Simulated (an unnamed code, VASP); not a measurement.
One calculation of AgI, two programs

```xyz
4
Lattice="4.5591 0.0000 0.0000 -2.2795 3.9483 0.0000 0.0000 0.0000 7.4540" Properties=species:S:1:pos:R:3 pbc="T T T"
Ag    2.2795    1.3161    4.6777
Ag    0.0000    2.6322    0.9508
I     2.2795    1.3161    0.0182
I     0.0000    2.6322    3.7452
```

Change from the starting cell: unstrained.

Alike in both runs: task single point; functional PBEsol; k mesh 6 × 6 × 4; non-collinear spin, spin-orbit coupling.

|  | VASP | unnamed code |
| --- | --- | --- |
| version | VASP 6.6.1 | unnamed code |
| potentials or method | VASP PAW PBE potentials, release 64 (Ag, I), cutoff 500 eV | all-electron LAPW |
| occupations | gaussian, width 0.01 eV | fixed |

|  | VASP | unnamed code | unnamed code less VASP |
| --- | --- | --- | --- |
| pressure (GPa) | 0.0 | 0.0 | +0.04 |

VASP's potentials were made for PBE, not for PBEsol. The unnamed code ran all-electron here, and VASP with PAW potentials.

How long it took:

|  | VASP | unnamed code |
| --- | --- | --- |
| wall time | not given | 286 s |
| run on | 1 core | 1 thread |
| processor | Intel Xeon 6975P-C (Granite Rapids) | Intel Xeon 6975P-C (Granite Rapids) |
| launch command | `mpirun -np 1 vasp_ncl > vasp.out` | `dft run input.yaml --threads 1 --pin off --max-ram 3072MiB --backend cpu --events-out ev --progress --plain --runs-dir out` |

Each run was timed once on a host shared with other jobs, which can slow it. A run may also have computed things that aren't shown. The unnamed code was a development build. These times show the scale of the cost.
